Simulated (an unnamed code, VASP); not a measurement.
Two plane-wave programs on CsCl

INCAR

```
  PREC = Accurate
  ENCUT = 500
  EDIFF = 1E-6
  ISMEAR = 0
  SIGMA = 0.05
  LREAL = False
  LASPH = True
  NELM = 120
  ALGO = Normal
  ISIF = 2
  LWAVE = False
  LCHARG = True
  GGA = PE
  LELF = True
  LVHAR = True
  NBANDS = 15
  GGA_COMPAT = False
```

File KPOINTS:

```
regular mesh
0
Gamma
  6 6 6
```

File POSCAR:

```
CsCl
1.0
    3.9168500000      0.0000000000      0.0000000000
    0.0000000000      3.9168500000      0.0000000000
    0.0000000000      0.0000000000      3.9168500000
Cs Cl
1 1
Direct
    0.0000000000      0.0000000000      0.0000000000
    0.5000000000      0.5000000000      0.5000000000
```

Input for the unnamed code:

```yaml
crystal:
  lattice:
    - [3.91685, 0.0, 0.0]
    - [0.0, 3.91685, 0.0]
    - [0.0, 0.0, 3.91685]
  atoms:
    - { symbol: Cs, position: [0.0, 0.0, 0.0] }
    - { symbol: Cl, position: [0.5, 0.5, 0.5] }
basis:
  ecutwfc: 420
kpoints:
  mp_grid: { grid: [6, 6, 6] }
hamiltonian:
  xc: pbe
scf:
  occupations: { method: gaussian, width: 0.05 }
output:
  forces: true
  stress: true
  eigenvalues: true
```

Change from the starting cell: strain -0.050 along x and y, -0.050 along z, atoms carried along.

Alike in both runs: task single point; functional PBE; k mesh 6 × 6 × 6; occupations gaussian, width 0.05 eV; no spin polarisation.

|  | VASP | unnamed code |
| --- | --- | --- |
| version | VASP 6.6.1 | unnamed code |
| potentials or method | VASP PAW PBE potentials, release 64 (Cs_sv, Cl), cutoff 500 eV | scalar-relativistic, plane waves, PAW |
| valence electrons in the cell | 16 | 16 |

|  | VASP | unnamed code | unnamed code less VASP |
| --- | --- | --- | --- |
| gap on the k mesh at the Fermi level (eV) | 5.17 | 5.18 | +0.015 |
| least direct gap on the mesh (eV) | 5.17 | 5.18 | +0.015 |
| pressure (GPa) | 5.4 | 5.3 | -0.09 |

Neither program's run includes spin-orbit coupling.

How long it took:

- unnamed code: 1.5 s of wall time on 1 thread of an Arm Neoverse V1, started by `dft run input.yaml --threads 1 --pin off --max-ram 2560MiB --backend cpu --events-out ev --progress --plain --runs-dir out`.

Each run was timed once on a shared host, so it is rough. A time includes anything else that the run computed. The unnamed code was a development build.
